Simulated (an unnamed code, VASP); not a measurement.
**One calculation of Zn26MoSe27, two programs**

```
CELL_PARAMETERS angstrom
0.00000 8.50140 8.50140
8.50140 0.00000 8.50140
8.50140 8.50140 0.00000
ATOMIC_POSITIONS crystal
Mo 0.99972 0.00034 0.99965
Zn 0.99934 0.99951 0.33518
Zn 0.99939 0.99952 0.66539
Zn 0.99941 0.33539 0.99925
Zn 0.99888 0.33387 0.33333
Zn 0.99946 0.33548 0.66537
Zn 0.99938 0.66596 0.99933
Zn 0.99927 0.66594 0.33528
Zn 0.99974 0.66681 0.66658
Zn 0.33508 0.99963 0.99930
Zn 0.33359 0.99917 0.33332
Zn 0.33532 0.99953 0.66555
Zn 0.33353 0.33384 0.99882
Zn 0.33357 0.33390 0.33334
Zn 0.33326 0.33353 0.66644
Zn 0.33496 0.66602 0.99937
Zn 0.33342 0.66673 0.33311
Zn 0.33329 0.66677 0.66642
Zn 0.66566 0.99967 0.99936
Zn 0.66549 0.99955 0.33543
Zn 0.66660 0.99995 0.66663
Zn 0.66562 0.33552 0.99926
Zn 0.66654 0.33355 0.33312
Zn 0.66658 0.33346 0.66649
Zn 0.66665 0.66689 0.99958
Zn 0.66656 0.66673 0.33310
Zn 0.66661 0.66682 0.66662
Se 0.08258 0.08295 0.08257
Se 0.08294 0.08324 0.41661
Se 0.08270 0.08301 0.75116
Se 0.08292 0.41717 0.08274
Se 0.08293 0.41721 0.41657
Se 0.08342 0.41668 0.74972
Se 0.08251 0.75195 0.08263
Se 0.08349 0.75005 0.41640
Se 0.08344 0.75006 0.74975
Se 0.41681 0.08325 0.08275
Se 0.41672 0.08326 0.41674
Se 0.41644 0.08366 0.74975
Se 0.41680 0.41721 0.08276
Se 0.41667 0.41686 0.41655
Se 0.41670 0.41689 0.74951
Se 0.41649 0.75012 0.08327
Se 0.41668 0.74991 0.41654
Se 0.41645 0.75011 0.74980
Se 0.75130 0.08304 0.08274
Se 0.74983 0.08363 0.41644
Se 0.74989 0.08360 0.74981
Se 0.74985 0.41676 0.08328
Se 0.74964 0.41686 0.41659
Se 0.74992 0.41669 0.74976
Se 0.74985 0.75014 0.08328
Se 0.74978 0.75010 0.41643
Se 0.74993 0.75015 0.74977
```

Alike in both runs: task single point; functional PBE; k mesh 1 × 1 × 1; occupations gaussian, width 0.05 eV; collinear spin.

|  | VASP | unnamed code |
| --- | --- | --- |
| version | VASP 6.6.1 | unnamed code |
| potentials or method | VASP PAW PBE potentials, release 64 (Mo_sv, Zn, Se) | scalar-relativistic, plane waves, PAW |
| plane-wave cutoff (eV) | 400 | 420 |
| valence electrons in the cell | 488 | 758 |

The unnamed code gave:

```
gap on the k mesh at the Fermi level (eV)                     : 0.07
rms of the force components (eV/Å)                            : 0.002
net moment per atom (μB)                                      : 0.01
size of the moment on the site where the two differ most (μB) : 0.17
```

**Question.** What did VASP give for the same quantities?

**Answer.** gap on the k mesh at the Fermi level (eV): 0.07; rms of the force components (eV/Å): 0.003; net moment per atom (μB): 0.01; size of the moment on the site where the two differ most (μB): 0.21.

Site moments also hang on the region over which each program counts them. Atom by atom the forces differ by 0.002 eV/Å (rms over components). VASP's potentials hold 488 valence electrons a cell and the unnamed code's 758, so a difference there can come from the potentials and not from the codes. The unnamed code's warnings: moment headroom below auto, stability check not made.

Time and hardware:

- unnamed code: 41 s of wall time on 8 threads of an Arm Neoverse V2, started by `dft run input.yaml --threads 8 --pin off --max-ram 16384MiB --backend cpu --events-out ev --progress --plain --runs-dir out`.

Each time is that of a single run on a host shared with other jobs, which can slow it. A run may also have computed things that aren't shown. The unnamed code was a development build.
